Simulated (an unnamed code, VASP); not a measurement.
Two plane-wave programs on Ba2CdB2

INCAR

```
  PREC = Accurate
  ENCUT = 600
  EDIFF = 1E-6
  ISMEAR = 0
  SIGMA = 0.1
  LREAL = False
  LASPH = True
  NELM = 60
  ALGO = Normal
  ISIF = 3
  LWAVE = False
  LCHARG = False
  GGA = PE
  IBRION = 2
  NSW = 90
  EDIFFG = -0.04
```

File KPOINTS:

```
regular mesh
0
Gamma
  4 4 4
```

File POSCAR:

```
Ba2CdB2
1.0
    3.2257548400     -3.7773138000      0.0000000000
    3.2257548400      3.7773138000      0.0000000000
    0.0000000000      0.0000000000      5.2636321100
Ba Cd B
2 1 2
Direct
    0.5000000000      0.5000000000      0.0000000000
    0.0000000000      0.0000000000      0.5000000000
    0.5000000000      0.5000000000      0.5000000000
    0.2900963500      0.7099036500      0.5000000000
    0.7099036500      0.2900963500      0.5000000000
```

Input for the unnamed code:

```yaml
crystal:
  lattice:
    - [3.22575484, -3.7773138, 0.0]
    - [3.22575484, 3.7773138, 0.0]
    - [0.0, 0.0, 5.26363211]
  atoms:
    - { symbol: Ba, position: [0.5, 0.5, 0.0] }
    - { symbol: Ba, position: [0.0, 0.0, 0.5] }
    - { symbol: Cd, position: [0.5, 0.5, 0.5] }
    - { symbol: B, position: [0.29009635, 0.70990365, 0.5] }
    - { symbol: B, position: [0.70990365, 0.29009635, 0.5] }
basis:
  ecutwfc: 420
kpoints:
  mp_grid: { grid: [4, 4, 4] }
hamiltonian:
  xc: pbe
scf:
  occupations: { method: gaussian, width: 0.1 }
  lower_state_search: "off"
output:
  forces: true
  stress: true
  eigenvalues: true
relax:
  adjacent_minimum: "off"
  f_tol: 0.04
  max_steps: 70
  cell: { stress_tol: 0.4 }
```

Alike in both runs: task relaxation of cell and atoms; functional PBE; k mesh 4 × 4 × 4; occupations gaussian, width 0.1 eV; no spin polarisation.

|  | VASP | unnamed code |
| --- | --- | --- |
| version | VASP 6.6.1 | unnamed code |
| potentials or method | VASP PAW PBE potentials, release 64 (Ba_sv, Cd, B) | scalar-relativistic, plane waves, PAW |
| plane-wave cutoff (eV) | 600 | 420 |
| valence electrons in the cell | 38 | 46 |

VASP gave:

| Quantity | Value |
| --- | --- |
| gap on the k mesh at the Fermi level, each at its own relaxed structure (eV) | none |
| relaxed volume (Å³/atom) | 42.78 |
| relaxed length of the cell vector where the two differ most in proportion (Å) | 6.630 |

Question: Which values does the unnamed code return?

Answer: gap on the k mesh at the Fermi level, each at its own relaxed structure (eV): none; relaxed volume (Å³/atom): 42.29; relaxed length of the cell vector where the two differ most in proportion (Å): 6.596.

A gap of «none» marks a metal or a gap that the smearing closes. VASP's potentials hold 38 valence electrons a cell and the unnamed code's 46, so a difference there can come from the potentials and not from the codes.

Neither program's run includes spin-orbit coupling. Noted on VASP's run: the volume moved by over 15 %.

How long it took:

|  | unnamed code | VASP |
| --- | --- | --- |
| wall time | 40 s | not given |
| run on | 1 thread | 1 core |
| processor | Intel Xeon 6975P-C (Granite Rapids) | virtual AMD Turin |
| launch command | `dft run input.yaml --threads 1 --pin off --max-ram 2560MiB --backend cpu --events-out ev --progress --plain --runs-dir out` | `mpirun -np 1 vasp_std > vasp.out` |

Each run was timed once on a host shared with other jobs, which can slow it. The unnamed code's time covers its whole relaxation, of 12 steps. The unnamed code was a development build.
